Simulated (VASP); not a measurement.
Set up this calculation in VASP 6.6.1, as the native input.

```yaml
Task: single point
Functional: PBE
Potentials_or_basis: VASP PAW PBE potentials, release 64 (Co_sv, O)
Cutoff: 520 eV
k_mesh: 1 × 1 × 17
Occupations: gaussian, width 0.05 eV
Spin: collinear spin, ferromagnetic start
Starting_moments: "[2.74, 0.5] μB"
Dipole_correction: no
Further_INCAR_settings: ALGO = Normal; EDIFF = 1e-06; NBANDS = 22
```

The structure of CoO lies in POSCAR:

```
CoO
1.0
    9.0000000000      0.0000000000      0.0000000000
    0.0000000000      9.3000000000      0.0000000000
    0.0000000000      0.0000000000      3.8234818093
Co O
1 1
Direct
    0.5000000000      0.5000000000      0.0000000000
    0.5000000000      0.5000000000      0.4650000000
```

One way to write it, as run:

INCAR

```
SYSTEM = CoO
PREC     = Accurate       ! precision mode
ENCUT    = 520            ! plane-wave cutoff, eV
EDIFF    = 1E-6           ! SCF threshold, eV
ISMEAR   = 0              ! smearing method
SIGMA    = 0.05           ! smearing width, eV
LREAL    = .False.        ! projectors in reciprocal space
LASPH    = .True.         ! aspherical terms in the spheres
NELM     = 200            ! most SCF steps
ALGO     = Normal         ! electronic algorithm
ISIF     = 2              ! what is computed and relaxed
LWAVE    = .False.        ! write WAVECAR
LCHARG   = .False.        ! write CHGCAR
ISPIN    = 2              ! spin polarisation
MAGMOM   = 2.74 0.5       ! initial moments
LORBIT   = 11             ! projections on sites
LMAXMIX  = 4              ! l up to which the mixer works
GGA      = PE             ! functional
NBANDS   = 22             ! bands
GGA_COMPAT= .False.
```

KPOINTS

```
regular mesh
0
Gamma
  1 1 17
  0 0 0
```

Potentials or basis: VASP PAW PBE potentials, release 64 (Co_sv, O).

Run with:

```sh
$ cat potpaw_PBE.64/Co_sv/POTCAR potpaw_PBE.64/O/POTCAR > POTCAR
$ mpirun -np 1 vasp_std > vasp.out
```

Results of the run:

* Largest force: 0.569 eV/Å
* Band gap on the k mesh: zero (filled and empty bands overlap)
* Net moment: 3.00 μB per cell
* Site moments: Co +2.34; O +0.36 μB
* Valence electrons inside the program's atomic spheres: Co 14.86; O 4.90

Caveat: semilocal functionals often make such compounds metallic where correlation or magnetic order opens a gap, which also shifts bond lengths.

Run time: 7.9 min on 1 thread of AMD EPYC 7R43 64-Core Processor (Zen 3), with other jobs on the host, peak memory 0.52 GiB.
